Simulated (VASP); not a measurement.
# Ba2S (CdCl2 type) (R-3m) in VASP: relaxation of shape and atoms at fixed volume with PBEsol

Aim: the relaxation of shape and atoms at fixed volume of Ba2S (CdCl2 type) with PBEsol.

All numbers are computed with VASP 6.6.1; they aren't measurements. Logs are shortened: lines on timing, memory, paths and dates and some standing lists are left out, and cuts for length are marked.

### Step 1. The cell of the first run

The structure is trigonal, space group R-3m (No. 166). The conventional cell has a = 3.688 Å, b = 3.688 Å, c = 19.445 Å, α = 90.00°, β = 90.00°, γ = 120.00°. Within 3.4 Å of S (site symmetry -3m) lie 6 Ba at 2.61 Å. Within 3.4 Å of Ba (site symmetry 3m) lie 3 S at 2.61 Å.

### Step 2. Relaxation of shape and atoms at fixed volume, PBEsol

INCAR reads:

```
SYSTEM = Ba2S
PREC = Accurate
ENCUT = 600
EDIFF = 1E-6
ISMEAR = -1
SIGMA = 0.05
LREAL = .False.
LASPH = .True.
NELM = 60
ALGO = Normal
ISIF = 4
LWAVE = .False.
LCHARG = .False.
GGA = PS
IBRION = 2
NSW = 50
EDIFFG = -0.005
```

KPOINTS reads:

```
Automatic mesh
0
Gamma
  9 9 9
  0 0 0
```

POSCAR reads:

```
Ba2S
1.0
    1.8438217117     -1.0645309616      6.4815181082
    0.0000000000      2.1290619232      6.4815181082
   -1.8438217117     -1.0645309616      6.4815181082
S Ba
1 2
Direct
    0.0000000000      0.0000000000      0.0000000000
    0.2557886250      0.2557886250      0.2557886250
    0.7442113750      0.7442113750      0.7442113750
```

Potentials or basis: VASP PAW PBE potentials, release 64 (S, Ba_sv).

Started as:

```
cat potpaw_PBE.64/S/POTCAR potpaw_PBE.64/Ba_sv/POTCAR > POTCAR
mpirun -np 1 vasp_std > vasp.out
```

OUTCAR:

```text
SYSTEM = Ba2S
   PREC = Accurate
   ENCUT = 600
   EDIFF = 1E-6
   ISMEAR = -1
   LREAL = .False.
   LASPH = .True.
   NELM = 60
   ISIF = 4
   GGA = PS
   IBRION = 2
   NSW = 50
   EDIFFG = -0.005

 ion  position               nearest neighbor table
   1  0.000  0.000  0.000-   3 2.61   3 2.61   2 2.61   2 2.61   2 2.61   3 2.61
   2  0.256  0.256  0.256-   1 2.61   1 2.61   1 2.61   3 3.69   3 3.69   3 3.69   3 4.07   3 4.07
                             3 4.07
   3  0.744  0.744  0.744-   1 2.61   1 2.61   1 2.61   2 3.69   2 3.69   2 3.69   2 4.07   2 4.07
                             2 4.07

  LATTYP: Found a trigonal (rhomboedric) cell.
 ALAT       =     6.8222416888
 COS(alpha) =     0.8539123028

  Lattice vectors:

 A1 = (   1.8438217117,  -1.0645309616,   6.4815181082)
 A2 = (   0.0000000000,   2.1290619232,   6.4815181082)
 A3 = (  -1.8438217117,  -1.0645309616,   6.4815181082)

Analysis of symmetry for initial positions (statically):
=====================================================================
 Subroutine PRICEL returns:
 Original cell was already a primitive cell.

 Routine SETGRP: Setting up the symmetry group for a
 trigonal (rhombohedral) supercell.

 Subroutine GETGRP returns: Found 12 space group operations
 (whereof 12 operations were pure point group operations)
 out of a pool of 12 trial point group operations.

The static configuration has the point symmetry D_3d.

Analysis of symmetry for dynamics (positions and initial velocities):
=====================================================================
 Subroutine PRICEL returns:
 Original cell was already a primitive cell.

 Routine SETGRP: Setting up the symmetry group for a
 trigonal (rhombohedral) supercell.

 Subroutine GETGRP returns: Found 12 space group operations
 (whereof 12 operations were pure point group operations)
 out of a pool of 12 trial point group operations.

The dynamic configuration has the point symmetry D_3d.

 Subroutine INISYM returns: Found 12 space group operations
 (whereof 12 operations are pure point group operations),
 and found     1 'primitive' translations

----------------------------------------------------------------------------------------

                                     Primitive cell

  volume of cell :      76.3317

  direct lattice vectors                    reciprocal lattice vectors
     1.843821712 -1.064530962  6.481518108     0.271175893 -0.156563475  0.051428281
     0.000000000  2.129061923  6.481518108     0.000000000  0.313126950  0.051428281
    -1.843821712 -1.064530962  6.481518108    -0.271175893 -0.156563475  0.051428281

  length of vectors
     6.822241689  6.822241689  6.822241689     0.317322163  0.317322163  0.317322163

  position of ions in fractional coordinates (direct lattice)
     0.000000000  0.000000000  0.000000000
     0.255788625  0.255788625  0.255788625
     0.744211375  0.744211375  0.744211375

  ion indices of the primitive-cell ions
   primitive index   ion index
                 1           1
                 2           2
                 3           3

----------------------------------------------------------------------------------------

 KPOINTS: Automatic mesh

Automatic generation of k-mesh.
 Grid dimensions read from file:
 generate k-points for:    9    9    9

 Generating k-lattice:

  Cartesian coordinates                     Fractional coordinates (reciprocal lattice)
     0.030130655 -0.017395942  0.005714253     0.111111111  0.000000000  0.000000000
     0.000000000  0.034791883  0.005714253     0.000000000  0.111111111  0.000000000
    -0.030130655 -0.017395942  0.005714253     0.000000000  0.000000000  0.111111111

  Length of vectors
     0.035258018  0.035258018  0.035258018

  Shift w.r.t. Gamma in fractional coordinates (k-lattice)
     0.000000000  0.000000000  0.000000000

 Subroutine IBZKPT returns following result:
 ===========================================

 Found     85 irreducible k-points:

 Following reciprocal coordinates:
            Coordinates               Weight
  0.000000  0.000000  0.000000      1.000000
  0.111111 -0.000000  0.000000      6.000000
  0.222222  0.000000  0.000000      6.000000
  0.333333  0.000000  0.000000      6.000000
  0.444444  0.000000  0.000000      6.000000
  0.111111  0.111111  0.000000      6.000000
[... 16 lines left out ...]
 -0.333333  0.333333 -0.000000      6.000000
  0.444444  0.444444  0.000000      6.000000
 [... further k-points ...]
   k-points           NKPTS =     85   k-points in BZ     NKDIM =     85   number of bands    NBANDS=     17
   number of dos      NEDOS =    301   number of ions     NIONS =      3
   total plane-waves  NPLWV = 175616
   dimension x,y,z NGX =    56 NGY =   56 NGZ =   56
   dimension x,y,z NGXF=   112 NGYF=  112 NGZF=  112
   ions per type =               1   2
   NGX,Y,Z   is equivalent  to a cutoff of  13.65, 13.65, 13.65 a.u.
   NGXF,Y,Z  is equivalent  to a cutoff of  27.29, 27.29, 27.29 a.u.
 SYSTEM =  Ba2S
   PREC   = accura    normal or accurate (medium, high low for compatibility)
   ISTART =      0    job   : 0-new  1-cont  2-samecut
   ICHARG =      2    charge: 1-file 2-atom 10-const
   ISPIN  =      1    spin polarized calculation?
   LNONCOLLINEAR =      F non collinear calculations
   LSORBIT =      F    spin-orbit coupling
   LASPH  =      T    aspherical Exc in radial PAW
   ENCUT  =  600.0 eV  44.10 Ry    6.64 a.u.  13.63 13.63 13.63*2*pi/ulx,y,z
   NELM   =     60;   NELMIN=  2; NELMDL= -5     # of ELM steps
   EDIFF  = 0.1E-05   stopping-criterion for ELM
   LREAL  =      F    real-space projection
   EDIFFG = -.5E-02   stopping-criterion for IOM
   NSW    =     50    number of steps for IOM
   IBRION =      2    ionic relax: 0-MD 1-quasi-New 2-CG
   NFREE  =      1    steps in history (QN), initial steepest desc. (CG)
   ISIF   =      4    stress and relaxation
   ISYM   =      2    0-nonsym 1-usesym 2-fastsym
   POTIM  = 0.5000    time-step for ionic-motion
   TEBEG  =    0.0;   TEEND  =   0.0 temperature during run
   PSTRESS=    0.0 pullay stress
   NELECT =      26.0000    total number of electrons
   NUPDOWN=      -1.0000    fix difference up-down
   EMIN   =  10.00;   EMAX   =-10.00  energy-range for DOS
   EFERMI =   0.00;   METHOD = LEGACY
   ISMEAR =    -1;   SIGMA  =   0.05  broadening in eV -4-tet -1-fermi 0-gaus
   EFERMI_NEDOS =   21; number of points for ismear=-14 and -15
   IALGO  =     38    algorithm
   IMIX   =      4    mixing-type and parameters
     AMIX     =   0.40;   BMIX     =  1.00
     AMIX_MAG =   1.60;   BMIX_MAG =  1.00
  volume/ion in A,a.u.               =      25.44       171.70
  Fermi-wavevector in a.u.,A,eV,Ry     =   1.143311  2.160544 17.784978  1.307159
  Thomas-Fermi vector in A             =   2.280006
   LORBIT       =      0    0 simple, 1 ext, 2 COOP (PROOUT), +10 PAW based schemes
   GGA     = PS    functional components
   LHFCALC =     F    Hartree Fock is set to
   AEXX    =    0.0000 exact exchange contribution
   IVDW    =     0    specifies the selected vdW correction
   LEPSILON=     F    determine dielectric tensor
   LRPA    =     F    only Hartree local field effects (RPA)
 conjugate gradient relaxation of ions
 non-spin polarized calculation
  energy-cutoff  :      600.00
  volume of cell :       76.33
 maximum number of plane-waves:      2579
   NGX = 27   NGY = 27   NGZ = 27

--------------------------------------- Ionic step        1  -------------------------------------------

 number of electron      26.0000000 magnetization

 Free energy of the ion-electron system (eV)
  ---------------------------------------------------
  ext. energy  EPLUGINS =         0.00000000
  ---------------------------------------------------
  free energy    TOTEN  =        -8.73088213 eV

  energy without entropy =       -8.71415598  energy(sigma->0) =       -8.72251906

------------------------ aborting loop because EDIFF is reached ----------------------------------------

  FORCE on cell =-STRESS in cart. coord.  units (eV):
  Direction    XX          YY          ZZ          XY          YZ          ZX
  --------------------------------------------------------------------------------------
  -------------------------------------------------------------------------------------
  Total       16.3989689     16.3989689     17.6293159      0.0000000      0.0000000     -0.0000000
  in kB      344.2087556    344.2087556    370.0333192      0.0000000      0.0000000     -0.0000000
  external PRESSURE =     352.8169434 kB  Pullay stress =       0.0000000 kB
[... 92 lines left out ...]
  FREE ENERGIE OF THE ION-ELECTRON SYSTEM (eV)
  ---------------------------------------------------
  free  energy   TOTEN  =       -10.3531506520 eV

  energy  without entropy=      -10.3325807964  energy(sigma->0) =      -10.34286572

[... ionic steps 4 to 8 ...]

--------------------------------------- Ionic step        9  -------------------------------------------

 number of electron      25.9999999 magnetization

------------------------ aborting loop because EDIFF is reached ----------------------------------------

  FORCE on cell =-STRESS in cart. coord.  units (eV):
  Direction    XX          YY          ZZ          XY          YZ          ZX
  --------------------------------------------------------------------------------------
  -------------------------------------------------------------------------------------
  Total        7.9475351      7.9475351      7.8087252      0.0000000      0.0000000      0.0000000
  in kB      166.8160465    166.8160465    163.9024739      0.0000000      0.0000000      0.0000000
  external PRESSURE =     165.8448557 kB  Pullay stress =       0.0000000 kB
[... 59 lines left out ...]
  energy  without entropy=      -10.5554120721  energy(sigma->0) =      -10.56372449

--------------------------------------- Ionic step       11  -------------------------------------------

 number of electron      26.0000000 magnetization

 Free energy of the ion-electron system (eV)
  ---------------------------------------------------
  ext. energy  EPLUGINS =         0.00000000
  ---------------------------------------------------
  free energy    TOTEN  =       -10.57223546 eV

  energy without entropy =      -10.55536223  energy(sigma->0) =      -10.56379884

 E-fermi :   5.7617     XC(G=0): -10.3870

 val. band max:        5.7571162666   @ k =  -0.3333   0.1111  -0.0000
 cond. band min:       5.7809087045   @ k =  -0.3333   0.3333  -0.0000
 fundamental gap:      0.0237924379
 Fermi energy:         5.7616520760

 k-point     1 :       0.0000    0.0000    0.0000
  band No.  band energies     occupation
      1     -22.9927      2.00000
      2     -22.1876      2.00000
      3     -10.3418      2.00000
      4      -7.6170      2.00000
      5      -7.6170      2.00000
      6      -6.9528      2.00000
[... 9 lines left out ...]
     16       6.6963      0.00000
     17       8.0574      0.00000
[... 443 lines left out ...]
      1     -22.5574      2.00000
      2     -22.2653      2.00000
      3     -10.2054      2.00000
      4      -9.3337      2.00000
      5      -8.2004      2.00000
      6      -7.6369      2.00000
[... 9 lines left out ...]
     16       9.0425      0.00000
     17       9.7540      0.00000

 [... further k-points ...]

------------------------ aborting loop because EDIFF is reached ----------------------------------------

  FORCE on cell =-STRESS in cart. coord.  units (eV):
  Direction    XX          YY          ZZ          XY          YZ          ZX
  --------------------------------------------------------------------------------------
  -------------------------------------------------------------------------------------
  Total        7.9590834      7.9590834      7.9586356      0.0000000      0.0000000     -0.0000000
  in kB      167.0584413    167.0584413    167.0490420      0.0000000      0.0000000     -0.0000000
  external PRESSURE =     167.0553082 kB  Pullay stress =       0.0000000 kB
[... 18 lines left out ...]
  FREE ENERGIE OF THE ION-ELECTRON SYSTEM (eV)
  ---------------------------------------------------
  free  energy   TOTEN  =       -10.5722354557 eV

  energy  without entropy=      -10.5553622326  energy(sigma->0) =      -10.56379884

 reached required accuracy - stopping structural energy minimisation
```

Wall time 20 min (1 thread of Intel Xeon 6975P-C (Granite Rapids), shared host); peak memory 0.57 GiB.

Results:

```yaml
Free_energy: -10.5722 eV
Energy_gained_by_relaxing: 613.8 meV/atom
Ionic_steps: 11
Pressure_after_relaxing: 16.7 GPa
Band_gap_on_the_k_mesh: zero (bands 13 and 14 overlap by 0.76 eV)
```

Step by step:
```
step  energy change (eV)  largest force (eV/Å)  pressure (GPa)  volume (Å³)
   1              0.0000                4.5614           35.28        76.33
   2             -1.3507                1.6558           22.77        76.33
   3             -1.6223                0.4665           16.25        76.33
   4             -1.6385                0.1245           14.79        76.33
   5             -1.7759                0.0631           15.28        76.33
   6             -1.8357                0.1722           16.12        76.33
   7             -1.8367                0.2133           16.24        76.33
   8             -1.8408                0.0154           16.54        76.33
   9             -1.8409                0.0129           16.58        76.33
  10             -1.8412                0.0090           16.63        76.33
  11             -1.8414                0.0017           16.71        76.33
```

Final structure:
```
S Ba
1.0
     1.93056   -1.11461    5.91220
     0.00000    2.22922    5.91220
    -1.93056   -1.11461    5.91220
S Ba
1 2
Cartesian
  0.0000 0.0000 0.0000
  0.0000 0.0000 4.1348
  0.0000 0.0000 13.6017
```

Levels at points of the mesh, in eV from the Fermi level:
| k point | band 10 | band 11 | band 12 | band 13 | band 14 | band 15 | band 16 | band 17 |
| --- | --- | --- | --- | --- | --- | --- | --- | --- |
| (0.00, 0.00, 0.00) | -4.27 | -3.41 | -3.41 | -0.36 | 0.79 | 0.93 | 0.93 | 2.30 |

Caveat: the PAW data sets were made with another functional, which shifts forces and pressure a little; spin-orbit coupling is left out, which moves the levels of the heavy elements.

The gap in the log of VASP goes by the Fermi energy; the results here count the filled bands.